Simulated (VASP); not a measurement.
A run of VASP 6.6.1:

File INCAR:

```
SYSTEM = Si
PREC = Accurate
ENCUT = 520
EDIFF = 1E-6
ISMEAR = -1
SIGMA = 0.03
LREAL = .False.
LASPH = .True.
NELM = 80
ALGO = Normal
ISIF = 2
LWAVE = .False.
LCHARG = .False.
GGA = PE
NBANDS = 8
```

File KPOINTS:

```
Automatic mesh
0
Gamma
  14 14 14
  0 0 0
```

POSCAR

```
Si
1.0
    2.5657244225      0.0000000000      0.0000000000
    0.0000000000      2.5657244225      0.0000000000
    0.0000000000      0.0000000000      2.5657244225
Si
1
Direct
    0.0000000000      0.0000000000      0.0000000000
```

Potentials or basis: VASP PAW PBE potentials, release 64 (Si).

Launch:

```console
$ cat potpaw_PBE.64/Si/POTCAR > POTCAR
$ mpirun -np 1 vasp_std > vasp.out
```

Hardware: 1 thread of Intel Xeon 6975P-C (shared host).

Q: How long does it take, and how much memory?

A: Wall time 5.3 s on 1 thread of Intel Xeon 6975P-C, on a shared host, peak memory 0.13 GiB. Counts: scf iterations 10, k points 120.
